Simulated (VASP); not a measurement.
A run of VASP 6.6.1 is set up as follows.

POSCAR

```
Pb
1.0
    0.0000000000      2.5235621278      2.5235621278
    2.5235621278      0.0000000000      2.5235621278
    2.5235621278      2.5235621278      0.0000000000
Pb
1
Direct
    0.0000000000      0.0000000000      0.0000000000
```

INCAR.step1

```
PREC = Accurate ; ENCUT = 520
EDIFF = 1E-5 ; ISMEAR = -1
SIGMA = 0.05 ; LREAL = False
LASPH = True ; NELM = 100
ALGO = Normal ; ISIF = 2
LWAVE = True ; NBANDS = 13
GGA = PE
```

The input INCAR.step2:

```
PREC = Accurate ; ENCUT = 520
EDIFF = 1E-6 ; ISMEAR = -1
SIGMA = 0.05 ; LREAL = False
LASPH = True ; NELM = 100
ALGO = Normal ; ISIF = 2
LWAVE = False ; LCHARG = True
METAGGA = R2SCAN ; LHFCALC = True
AEXX = 0.5 ; LMIXTAU = True
PRECFOCK = Normal ; LELF = True
LVHAR = True ; NBANDS = 13
ISTART = 1
```

The input KPOINTS:

```
Automatic mesh
0
Gamma
  5 5 5
```

Potentials or basis: VASP PAW PBE potentials, release 64 (Pb_d).

Command:

```sh
$ cat potpaw_PBE.64/Pb_d/POTCAR > POTCAR
$ cp INCAR.step1 INCAR
$ mpirun -np 1 vasp_std > vasp.out
$ cp INCAR.step2 INCAR
$ mpirun -np 1 vasp_std > vasp.out
```

Problem. Predict the band gap on the k mesh.

Solution. Zero (bands 7 and 8 overlap by 10.65 eV).

Problem. What does it give for the pressure?

Solution. -3.7 GPa.

Caveat: the k points lie up to 0.43 Å⁻¹ apart, too coarse for converged energies and pressures of a metal; the PAW data sets were made with another functional, which shifts forces and pressure a little; spin-orbit coupling is left out, which moves the levels of the heavy elements.

Timing: the r2SCAN50 single point behind this took 3.2 min on one MPI rank of Intel Xeon 6975P-C (Granite Rapids). The host was shared with other jobs, which can slow a run.
